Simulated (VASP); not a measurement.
Input of a VASP 6.6.1 run:

INCAR

```
  PREC = Accurate
  ENCUT = 520
  EDIFF = 1E-6
  ISMEAR = 1
  SIGMA = 0.15
  LREAL = False
  LASPH = True
  NELM = 120
  ALGO = Normal
  ISIF = 2
  LWAVE = False
  LCHARG = False
  GGA = CA
  NBANDS = 37
  GGA_COMPAT = False
  NELMDL = -8
```

File KPOINTS:

```
regular mesh
0
Gamma
  3 4 1
```

Contents of POSCAR:

```
CdH2O2
1.0
    6.1927950000      0.0000000000      0.0000000000
    0.9788550000      3.3522540000      0.0000000000
    0.0000000000      0.0000000000     18.6511758500
Cd H O
2 4 4
Direct
    0.7084182432      0.7053731609      0.5998081885
    0.7787751383      0.1358620200      0.4109789142
    0.9982319962      0.0703106030      0.5358790824
    0.5592078771      0.6354467770      0.4586533883
    0.3169473138      0.7273664227      0.4976886216
    0.2636731717      0.1134326337      0.5304832832
    0.0113355625      0.5033076253      0.3994499360
    0.8324023299      0.1107365373      0.5284486661
    0.5322602486      0.7191477734      0.4082629997
    0.3115876167      0.8633370264      0.5475080543
```

Potentials or basis: VASP PAW LDA potentials, release 64 (Cd, H, O).

Launch:

```sh
$ cat potpaw_LDA.64/Cd/POTCAR potpaw_LDA.64/H/POTCAR potpaw_LDA.64/O/POTCAR > POTCAR
$ mpirun -np 1 vasp_std > vasp.out
```

Task: Predict the band gap on the k mesh.

Result: 0.02 eV (least direct gap 0.04 eV).

Task: Estimate the largest force.

Result: 5.917 eV/Å.

Forces on the atoms (eV/Å):
```
Cd  -0.006 -0.241 -0.591
Cd   0.967 -1.794 -1.680
H   -0.862 -0.282 -0.073
H    0.053  0.720  0.317
H   -0.005  0.228  0.860
H    0.156  5.691 -1.611
O   -0.828  0.672  0.669
O    0.105  0.545  1.409
O    0.386  0.105  0.544
O    0.034 -5.645  0.156
```

Caveat: the k points lie up to 0.47 Å⁻¹ apart; the smearing spreads over this small gap; there is no dipole correction, which matters where the two faces differ; semilocal functionals underestimate gaps, and a narrow one can read as zero.

Timing: the LDA single point behind this (10 atoms in its input) needed 4.2 min (wall time) on one MPI rank of AMD EPYC (Zen 3). The host was shared, so the time is rough.
